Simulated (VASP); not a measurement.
Write the native input for VASP 6.6.1 that does the following.

```
Task                   : single point
Functional             : PBE
Potentials or basis    : VASP PAW PBE potentials, release 64 (Sn_d, O)
Cutoff                 : 520 eV
k mesh                 : 10 × 10 × 10
Occupations            : fermi-dirac, width 0.02 eV
Spin                   : no spin polarisation
Dipole correction      : no
Further INCAR settings : ALGO = Normal; EDIFF = 1e-06; NBANDS = 35
```

The structure of SnO2 lies in POSCAR:

```
SnO2
1.0
   -2.0262870581      2.0262870581      5.1812709982
    2.0262870581     -2.0262870581      5.1812709982
    2.0262870581      2.0262870581     -5.1812709982
Sn O
2 4
Direct
    0.0000000000      0.0000000000      0.0000000000
    0.7500000000      0.2500000000      0.5000000000
    0.9524105519      0.4524105519      0.5000000000
    0.2024105519      0.2024105519      0.0000000000
    0.5475894481      0.0475894481      0.5000000000
    0.7975894481      0.7975894481      0.0000000000
```

The input as run:

INCAR

```
PREC     = Accurate       # precision mode
ENCUT    = 520            # plane-wave cutoff, eV
EDIFF    = 1E-6           # SCF threshold, eV
ISMEAR   = -1             # smearing method
SIGMA    = 0.02           # smearing width, eV
LREAL    = F              # projectors in reciprocal space
LASPH    = T              # aspherical terms in the spheres
NELM     = 60             # most SCF steps
ALGO     = Normal         # electronic algorithm
ISIF     = 2              # what is computed and relaxed
LWAVE    = F              # write WAVECAR
LCHARG   = F              # write CHGCAR
GGA      = PE             # functional
NBANDS   = 35             # bands
```

KPOINTS

```
regular mesh
0
Gamma
  10 10 10
```

Potentials or basis: VASP PAW PBE potentials, release 64 (Sn_d, O).

Run with:

```sh
$ cat potpaw_PBE.64/Sn_d/POTCAR potpaw_PBE.64/O/POTCAR > POTCAR
$ mpirun -np 1 vasp_std > vasp.out
```

It gave:

```yaml
Pressure: 0.5 GPa
Largest_force: 0.025 eV/Å
Band_gap_on_the_k_mesh: 1.31 eV (least direct gap 1.64 eV)
```

Caveat: spin-orbit coupling is left out, which moves the levels of the heavy elements.

It took 20 min on 1 thread of AMD EPYC 9755 128-Core Processor (shared host), peak memory 0.43 GiB.
